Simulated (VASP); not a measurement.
# W (Fd-3m) in VASP: further runs

The runs below take W through single point, relaxation of cell and atoms, with r2SCAN.

All numbers are computed with VASP 6.6.1; they aren't measurements. Logs are shortened: lines on timing, memory, paths and dates and some standing lists are left out, and cuts for length are marked.

### 1 The cell of the first run

It takes space group Fd-3m (No. 227, cubic). The conventional cell has a = 5.792 Å, b = 5.792 Å, c = 5.792 Å, α = 90.00°, β = 90.00°, γ = 90.00°. W (site symmetry -43m) has 4 W at 2.51 Å within 3.3 Å.

This isn't the form of W at room conditions, which is bcc.

### 2 Single point, r2SCAN

Contents of POSCAR:

```
W
1.0
    0.0000000000      2.8958100925      2.8958100925
    2.8958100925      0.0000000000      2.8958100925
    2.8958100925      2.8958100925      0.0000000000
W
2
Direct
    0.1250000000      0.1250000000      0.1250000000
    0.8750000000      0.8750000000      0.8750000000
```

Contents of INCAR.step1:

```
PREC = Accurate ; ENCUT = 520
ISMEAR = -1 ; SIGMA = 0.1
LREAL = False ; LASPH = True
NELM = 80 ; NBANDS = 21
GGA = PE ; ALGO = Normal
EDIFF = 1E-4 ; LWAVE = True
LCHARG = False
```

Contents of INCAR.step2:

```
PREC = Accurate ; ENCUT = 520
EDIFF = 1E-6 ; ISMEAR = -1
SIGMA = 0.1 ; LREAL = False
LASPH = True ; NELM = 80
ALGO = Normal ; ISIF = 2
LWAVE = False ; LCHARG = False
METAGGA = R2SCAN ; LMIXTAU = True
NBANDS = 21 ; ISTART = 1
```

Contents of KPOINTS:

```
regular mesh
0
Gamma
  15 15 15
```

Potentials or basis: VASP PAW PBE potentials, release 64 (W_sv).

On the command line:

```
$ cat potpaw_PBE.64/W_sv/POTCAR > POTCAR
$ cp INCAR.step1 INCAR
$ mpirun -np 1 vasp_std > vasp.out
$ cp INCAR.step2 INCAR
$ mpirun -np 1 vasp_std > vasp.out
```

OUTCAR:

```text
PREC = Accurate
   ENCUT = 520
   EDIFF = 1E-6
   ISMEAR = -1
   LREAL = False
   LASPH = True
   NELM = 80
   ISIF = 2
   METAGGA = R2SCAN
   ISTART = 1

 ion  position               nearest neighbor table
   1  0.125  0.125  0.125-   2 2.51   2 2.51   2 2.51   2 2.51
   2  0.875  0.875  0.875-   1 2.51   1 2.51   1 2.51   1 2.51

  LATTYP: Found a face centered cubic cell.
 ALAT       =     5.7916201850

  Lattice vectors:

 A1 = (   0.0000000000,   2.8958100925,   2.8958100925)
 A2 = (   2.8958100925,   0.0000000000,   2.8958100925)
 A3 = (   2.8958100925,   2.8958100925,   0.0000000000)

Analysis of symmetry for initial positions (statically):
=====================================================================
 Subroutine PRICEL returns:
 Original cell was already a primitive cell.

 Routine SETGRP: Setting up the symmetry group for a
 face centered cubic supercell.

 Subroutine GETGRP returns: Found 48 space group operations
 (whereof 12 operations were pure point group operations)
 out of a pool of 48 trial point group operations.

The static configuration has the point symmetry D_3d.
 The point group associated with its full space group is O_h .

Analysis of symmetry for dynamics (positions and initial velocities):
=====================================================================
 Subroutine PRICEL returns:
 Original cell was already a primitive cell.

 Routine SETGRP: Setting up the symmetry group for a
 face centered cubic supercell.

 Subroutine GETGRP returns: Found 48 space group operations
 (whereof 12 operations were pure point group operations)
 out of a pool of 48 trial point group operations.

The dynamic configuration has the point symmetry D_3d.
 The point group associated with its full space group is O_h .

 Subroutine INISYM returns: Found 48 space group operations
 (whereof 12 operations are pure point group operations),
 and found     1 'primitive' translations

----------------------------------------------------------------------------------------

                                     Primitive cell

  volume of cell :      48.5669

  direct lattice vectors                    reciprocal lattice vectors
     0.000000000  2.895810093  2.895810093    -0.172663256  0.172663256  0.172663256
[... 74 lines left out ...]
   NGX,Y,Z   is equivalent  to a cutoff of  12.18, 12.18, 12.18 a.u.
   NGXF,Y,Z  is equivalent  to a cutoff of  24.36, 24.36, 24.36 a.u.
 SYSTEM =  unknown system
   PREC   = accura    normal or accurate (medium, high low for compatibility)
   ISTART =      1    job   : 0-new  1-cont  2-samecut
   ICHARG =      0    charge: 1-file 2-atom 10-const
   ISPIN  =      1    spin polarized calculation?
   LNONCOLLINEAR =      F non collinear calculations
   LSORBIT =      F    spin-orbit coupling
   LASPH  =      T    aspherical Exc in radial PAW
   ENCUT  =  520.0 eV  38.22 Ry    6.18 a.u.   7.61  7.61  7.61*2*pi/ulx,y,z
   NELM   =     80;   NELMIN=  2; NELMDL=  0     # of ELM steps
   EDIFF  = 0.1E-05   stopping-criterion for ELM
   LREAL  =      F    real-space projection
   EDIFFG = 0.1E-04   stopping-criterion for IOM
   NSW    =      0    number of steps for IOM
   IBRION =     -1    ionic relax: 0-MD 1-quasi-New 2-CG
   NFREE  =      0    steps in history (QN), initial steepest desc. (CG)
   ISIF   =      2    stress and relaxation
   ISYM   =      2    0-nonsym 1-usesym 2-fastsym
   POTIM  = 0.5000    time-step for ionic-motion
   TEBEG  =    0.0;   TEEND  =   0.0 temperature during run
   PSTRESS=    0.0 pullay stress
   NELECT =      28.0000    total number of electrons
   NUPDOWN=      -1.0000    fix difference up-down
   EMIN   =  10.00;   EMAX   =-10.00  energy-range for DOS
   EFERMI =   0.00;   METHOD = LEGACY
   ISMEAR =    -1;   SIGMA  =   0.10  broadening in eV -4-tet -1-fermi 0-gaus
   EFERMI_NEDOS =   21; number of points for ismear=-14 and -15
   IALGO  =     38    algorithm
   IMIX   =      4    mixing-type and parameters
     AMIX     =   0.40;   BMIX     =  1.00
     AMIX_MAG =   1.60;   BMIX_MAG =  1.00
  volume/ion in A,a.u.               =      24.28       163.87
  Fermi-wavevector in a.u.,A,eV,Ry     =   1.362534  2.574816 25.259211  1.856500
  Thomas-Fermi vector in A             =   2.489016
   LORBIT       =      0    0 simple, 1 ext, 2 COOP (PROOUT), +10 PAW based schemes
   METAGGA = R2SCAN    functional components
   LHFCALC =     F    Hartree Fock is set to
   AEXX    =    0.0000 exact exchange contribution
   IVDW    =     0    specifies the selected vdW correction
   LEPSILON=     F    determine dielectric tensor
   LRPA    =     F    only Hartree local field effects (RPA)
 non-spin polarized calculation
  energy-cutoff  :      520.00
  volume of cell :       48.57
 maximum number of plane-waves:      1326
   NGX = 15   NGY = 15   NGZ = 15

 number of electron      27.9999994 magnetization

 Free energy of the ion-electron system (eV)
  ---------------------------------------------------
  ext. energy  EPLUGINS =         0.00000000
  ---------------------------------------------------
  free energy    TOTEN  =       -97.09041274 eV

  energy without entropy =      -96.99917674  energy(sigma->0) =      -97.04479474

 E-fermi :   5.2795     XC(G=0): -11.6450

 val. band max:        5.2775534573   @ k =   0.4667   0.3333   0.0667
 cond. band min:       5.2820923785   @ k =   0.3333   0.2000   0.0667
 fundamental gap:      0.0045389212
 Fermi energy:         5.2794814892

 k-point     1 :       0.0000    0.0000    0.0000
  band No.  band energies     occupation
      1     -69.6877      2.00000
      2     -69.3090      2.00000
      3     -33.6848      2.00000
      4     -33.6848      2.00000
      5     -33.6848      2.00000
      6     -32.6606      2.00000
[... 565 lines left out ...]
     20      15.9113      0.00000
     21      16.3414      0.00000

 [... further k-points ...]
[... 5 lines left out ...]
  --------------------------------------------------------------------------------------
  -------------------------------------------------------------------------------------
  Total        0.2549166      0.2549166      0.2549166      0.0000000     -0.0000000      0.0000000
  in kB        8.4094674      8.4094674      8.4094674      0.0000000     -0.0000000      0.0000000
  external PRESSURE =       8.4094674 kB  Pullay stress =       0.0000000 kB

 VOLUME and BASIS-vectors are now :
 -----------------------------------------------------------------------------
  energy-cutoff  :      520.00
  volume of cell :       48.57
      direct lattice vectors                 reciprocal lattice vectors
     0.000000000  2.895810093  2.895810093    -0.172663256  0.172663256  0.172663256
     2.895810093  0.000000000  2.895810093     0.172663256 -0.172663256  0.172663256
     2.895810093  2.895810093  0.000000000     0.172663256  0.172663256 -0.172663256

 POSITION                                       TOTAL-FORCE (eV/Angst)
 -----------------------------------------------------------------------------------
      0.72395      0.72395      0.72395         0.000000     -0.000000      0.000000
      5.06767      5.06767      5.06767        -0.000000      0.000000     -0.000000
 -----------------------------------------------------------------------------------
    total drift:                               -0.000000      0.000000      0.000000

  FREE ENERGIE OF THE ION-ELECTRON SYSTEM (eV)
  ---------------------------------------------------
  free  energy   TOTEN  =       -97.0904127399 eV

  energy  without entropy=      -96.9991767427  energy(sigma->0) =      -97.04479474
```

Run time: 2.8 min. Hardware: 1 thread of Intel Xeon 6975P-C (Granite Rapids), shared host; peak memory 0.23 GiB.

What came out:

| Item | Value |
| --- | --- |
| Free energy | -97.0904 eV |
| Pressure | 0.8 GPa |
| Band gap on the k mesh | zero (bands 14 and 15 overlap by 0.96 eV) |

Levels at points of the mesh, in eV from the Fermi level:
| k point | band 12 | band 13 | band 14 | band 15 | band 16 | band 17 |
| --- | --- | --- | --- | --- | --- | --- |
| (0.00, 0.00, 0.00) | -1.21 | -1.21 | -1.21 | 1.67 | 1.67 | 1.67 |

Caveat: the PAW data sets were made with another functional, which shifts forces and pressure a little; spin-orbit coupling is left out, which moves the levels of the heavy elements.

### 3 Relaxation of cell and atoms, r2SCAN

This run uses another cell than the first one, of 21.39 Å³/atom.

Contents of POSCAR:

```
W
1.0
    0.0000000000      2.7760741367      2.7760741367
    2.7760741367      0.0000000000      2.7760741367
    2.7760741367      2.7760741367      0.0000000000
W
2
Direct
    0.1250000000      0.1250000000      0.1250000000
    0.8750000000      0.8750000000      0.8750000000
```

Contents of INCAR.step1:

```
SYSTEM = W
PREC = Accurate ; ENCUT = 600
ISMEAR = -1 ; SIGMA = 0.1
LREAL = .False. ; LASPH = .True.
NELM = 100 ; GGA = PE
ALGO = Normal ; EDIFF = 1E-4
LWAVE = .True. ; LCHARG = .False.
```

Contents of INCAR.step2:

```
SYSTEM = W
PREC = Accurate ; ENCUT = 600
EDIFF = 1E-7 ; ISMEAR = -1
SIGMA = 0.1 ; LREAL = .False.
LASPH = .True. ; NELM = 100
ALGO = Normal ; ISIF = 3
LWAVE = .False. ; LCHARG = .False.
METAGGA = R2SCAN ; LMIXTAU = .True.
IBRION = 2 ; NSW = 80
EDIFFG = -0.01 ; ISTART = 1
```

Contents of KPOINTS:

```
regular mesh
0
Gamma
  10 10 10
  0 0 0
```

Potentials or basis: VASP PAW PBE potentials, release 64 (W_sv).

On the command line:

```
$ cat potpaw_PBE.64/W_sv/POTCAR > POTCAR
$ cp INCAR.step1 INCAR
$ mpirun -np 1 vasp_std > vasp.out
$ cp INCAR.step2 INCAR
$ mpirun -np 1 vasp_std > vasp.out
```

It took 8.1 min on 1 thread of Intel Xeon 6975P-C (Granite Rapids), shared host; peak memory 0.22 GiB.

The run converged. Its results:

```
Free energy                           : -97.0883 eV
Relaxed volume                        : 24.44 Å³/atom
Relaxed cell                          : a = 4.104 Å, b = 4.104 Å, c = 4.104 Å, α = 60.00°, β = 60.00°, γ = 60.00°
Space group after relaxing (to 0.1 Å) : Fd-3m (No. 227)
Energy gained by relaxing             : 186.3 meV/atom
Ionic steps                           : 18
Pressure after relaxing               : 0.0 GPa
Band gap on the k mesh                : zero (bands 14 and 15 overlap by 0.93 eV)
```

Step by step:
| step | energy change (eV) | largest force (eV/Å) | pressure (GPa) | volume (Å³) |
| --- | --- | --- | --- | --- |
| 1 | 0.0000 | 0.0000 | 21.77 | 42.79 |
| 2 | 0.7465 | 0.0000 | -19.90 | 63.44 |
| 3 | -0.3703 | 0.0000 | -1.32 | 49.42 |
| 4 | -0.3725 | 0.0000 | -0.18 | 48.96 |
| 5 | -0.3725 | 0.0000 | 0.15 | 48.83 |
| 6 | -0.3725 | 0.0000 | 0.15 | 48.84 |
| 7 | -0.3725 | 0.0000 | 0.14 | 48.84 |
| 8 | -0.3725 | 0.0000 | 0.14 | 48.84 |
| 9 | -0.3725 | 0.0000 | 0.14 | 48.84 |
| 10 | -0.3725 | 0.0000 | 0.14 | 48.84 |
| 11 | -0.3725 | 0.0000 | 0.14 | 48.84 |
| 12 | -0.3725 | 0.0000 | 0.14 | 48.84 |
| 13 | -0.3725 | 0.0000 | 0.15 | 48.84 |
| 14 | -0.3725 | 0.0000 | 0.14 | 48.84 |
| 15 | -0.3725 | 0.0000 | 0.12 | 48.85 |
| 16 | -0.3725 | 0.0000 | 0.11 | 48.85 |
| 17 | -0.3725 | 0.0000 | 0.08 | 48.86 |
| 18 | -0.3725 | 0.0000 | 0.01 | 48.89 |

Final structure:
```yaml
crystal:
  lattice:
    - [0.00000, 2.90218, 2.90218]
    - [2.90218, 0.00000, 2.90218]
    - [2.90218, 2.90218, 0.00000]
  atoms:
    - { symbol: W, position: [0.12500, 0.12500, 0.12500] }
    - { symbol: W, position: [0.87500, 0.87500, 0.87500] }
```

Levels at points of the mesh, in eV from the Fermi level:
| k point | band 12 | band 13 | band 14 | band 15 | band 16 | band 17 |
| --- | --- | --- | --- | --- | --- | --- |
| (0.00, 0.00, 0.00) | -1.20 | -1.20 | -1.20 | 1.67 | 1.67 | 1.67 |
| (0.50, 0.00, 0.00) | -1.68 | -1.34 | -1.34 | -0.44 | 2.89 | 2.89 |
| (0.50, 0.50, 0.00) | -1.35 | -1.26 | -1.26 | 1.23 | 1.23 | 4.83 |

Caveat: the PAW data sets were made with another functional, which shifts forces and pressure a little; spin-orbit coupling is left out, which moves the levels of the heavy elements.

The gap in the log of VASP goes by the Fermi energy; the results here count the filled bands.